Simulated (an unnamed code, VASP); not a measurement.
Two plane-wave programs on Sc3BP2

```
CELL_PARAMETERS angstrom
-1.82346 2.60126 5.53779
1.82346 -2.60126 5.53779
1.82346 2.60126 -5.53779
ATOMIC_POSITIONS crystal
Sc 0.33940 0.33940 0.00000
Sc 0.00000 0.00000 0.00000
Sc 0.66060 0.66060 0.00000
B 0.50000 0.00000 0.50000
P 0.16972 0.66972 0.50000
P 0.83028 0.33028 0.50000
```

Change from the starting cell: species swapped into the Ce3GeS2 type (Immm, No. 71).

Alike in both runs: functional PBE; k mesh 10 × 10 × 10; occupations gaussian, width 0.1 eV; no spin polarisation.

The unnamed code relaxed the structure, and its values are those at the end. VASP's run is a single point on that final structure, the one shown.

|  | VASP | unnamed code |
| --- | --- | --- |
| version | VASP 6.6.1 | unnamed code |
| potentials or method | VASP PAW PBE potentials, release 64 (Sc_sv, B, P) | scalar-relativistic, plane waves, PAW |
| plane-wave cutoff (eV) | 520 | 420 |
| valence electrons in the cell | 46 | 46 |

VASP gave:

```
gap on the k mesh at the Fermi level (eV) : none
pressure (GPa)                            : 0.2
```

Estimate the unnamed code's values.

gap on the k mesh at the Fermi level (eV): none; pressure (GPa): 0.0.

A gap of «none» marks a metal or a gap that the smearing closes.

Cost of the runs:

|  | unnamed code | VASP |
| --- | --- | --- |
| wall time | 97 s | not given |
| run on | 1 thread | 1 core |
| processor | Intel Xeon Platinum 8375C (Ice Lake) | Intel Xeon 6975P-C (Granite Rapids) |
| launch command | `dft run input.yaml --threads 1 --pin off --max-ram 2560MiB --backend cpu --events-out ev --progress --plain --runs-dir out` | `mpirun -np 1 vasp_std > vasp.out` |

Each time is that of a single run on a host shared with other jobs, which can slow it. The unnamed code's time covers its whole relaxation, of 4 steps. The unnamed code was a development build. These times show the scale of the cost.
